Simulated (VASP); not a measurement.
# HfO2: single point with PBE

HfO2:

```
CELL_PARAMETERS angstrom
0.00000 2.54886 2.54886
2.54886 0.00000 2.54886
2.54886 2.54886 0.00000
ATOMIC_POSITIONS crystal
Hf 0.00000 0.00000 0.00000
O 0.25000 0.25000 0.25000
O 0.75000 0.75000 0.75000
```

```json
{
  "Program": "VASP 6.6.1",
  "Task": "single point",
  "Functional": "PBE",
  "Potentials or basis": "VASP PAW PBE potentials, release 64 (Hf_pv, O)",
  "Cutoff": "600 eV",
  "k mesh": "8 × 8 × 8",
  "Occupations": "gaussian, width 0.02 eV",
  "Spin": "no spin polarisation"
}
```

| Item | Value |
| --- | --- |
| Pressure | -3.9 GPa |
| Band gap on the k mesh | 3.76 eV |

Levels at points of the mesh, in eV from the valence-band top:
| k point | band 7 | band 8 | band 9 | band 10 | band 11 | band 12 | band 13 | band 14 | band 15 | band 16 |
| --- | --- | --- | --- | --- | --- | --- | --- | --- | --- | --- |
| (0.00, 0.00, 0.00) | -5.24 | -5.24 | -0.60 | -0.60 | -0.60 | 3.84 | 3.84 | 5.71 | 10.22 | 10.22 |
| (0.50, 0.00, 0.00) | -4.22 | -3.02 | -2.69 | -1.81 | -1.81 | 4.55 | 4.55 | 6.83 | 9.01 | 9.21 |
| (0.50, 0.50, 0.00) | -3.42 | -3.42 | -1.50 | -1.50 | 0.00 | 3.76 | 5.42 | 6.49 | 8.02 | 8.02 |

It took 23 s on 1 thread of Intel(R) Xeon(R) Processor (Emerald Rapids), on a shared host, peak memory 0.18 GiB.

Caveat: the cell stands under tension; spin-orbit coupling is left out, which moves the levels of the heavy elements. A k mesh can miss the band edges.
